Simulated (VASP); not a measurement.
Wanted: the native input for a VASP 6.6.1 run.

| Item | Value |
| --- | --- |
| Task | single point |
| Functional | LDA |
| Potentials or basis | VASP PAW LDA potentials, release 64 (Co_sv) |
| Cutoff | 600 eV |
| k mesh | 13 × 13 × 13 |
| Occupations | fermi-dirac, width 0.1 eV |
| Spin | no spin polarisation |
| Dipole correction | no |
| Second run | valence_matched |
| Further INCAR settings | ALGO = Normal; EDIFF = 1e-06; NBANDS = 24 |

The structure of Co lies in POSCAR:

```
Co
1.0
    0.0000000000      2.2969432808      2.2969432808
    2.2969432808      0.0000000000      2.2969432808
    2.2969432808      2.2969432808      0.0000000000
Co
2
Direct
    0.1250000000      0.1250000000      0.1250000000
    0.8750000000      0.8750000000      0.8750000000
```

This cell differs from its parent crystal: volume scaled by 0.88.

One way to write it, as run:

INCAR

```
PREC = Accurate
ENCUT = 600
EDIFF = 1E-6
ISMEAR = -1
SIGMA = 0.1
LREAL = F
LASPH = T
NELM = 120
ALGO = Normal
ISIF = 2
LWAVE = F
LCHARG = T
GGA = CA
LELF = T
LVHAR = T
NBANDS = 24
GGA_COMPAT = F
```

KPOINTS

```
Automatic mesh
0
Gamma
  13 13 13
```

Potentials or basis: VASP PAW LDA potentials, release 64 (Co_sv).

Run with:

```sh
$ cat potpaw_LDA.64/Co_sv/POTCAR > POTCAR
$ mpirun -np 1 vasp_std > vasp.out
```

Results of the run:

```json
{
  "Pressure": "24.9 GPa",
  "Band gap on the k mesh": "zero (band 17 reaches 10.71 eV, above the bottom of band 18 at 9.58 eV)"
}
```

Caveat: the run has no spin polarisation.

Wall time 110 s on 1 thread of AMD EPYC 7R43 64-Core Processor (Zen 3), with other jobs on the host, peak memory 0.13 GiB.
